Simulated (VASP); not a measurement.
InAs: single point with PBE+D3(BJ)

The system is InAs, a slab with vacuum.

```
In As
1.0
     4.34200    0.00000    0.00000
    -2.17100    3.76028    0.00000
     0.00000    0.00000   28.00000
In As
1 1
Direct
  0.33333 0.66667 0.51280
  0.66667 0.33333 0.48720
```

* Program: VASP 6.6.1
* Task: single point
* Functional: PBE
* Dispersion: D3(BJ)
* Potentials or basis: VASP PAW PBE potentials, release 64 (In_d, As)
* Cutoff: 400 eV
* k mesh: 9 × 9 × 1
* Occupations: gaussian, width 0.01 eV
* Spin: no spin polarisation
* Dipole correction: yes
* Further INCAR settings: ALGO = Normal; EDIFF = 1e-06; NBANDS = 16; NELMDL = -8

| Quantity | Value |
| --- | --- |
| Largest force | 0.131 eV/Å |
| Band gap on the k mesh | 0.87 eV |
| Dispersion energy per atom | -0.133 eV |

Forces in eV/Å, atoms in the order of the input:
```
In   0.000  0.000 -0.131
As   0.000  0.000  0.131
```

Levels at points of the mesh, in eV from the valence-band top:
| k point | band 6 | band 7 | band 8 | band 9 | band 10 | band 11 | band 12 | band 13 |
| --- | --- | --- | --- | --- | --- | --- | --- | --- |
| (0.00, 0.00, 0.00) | -10.39 | -2.41 | 0.00 | 0.00 | 0.87 | 3.03 | 4.51 | 4.92 |

Wall time 63 s on 1 thread of Intel(R) Xeon(R) 6975P-C (Granite Rapids) (shared host), peak memory 0.42 GiB.

Caveat: spin-orbit coupling is left out, which moves the levels of the heavy elements.
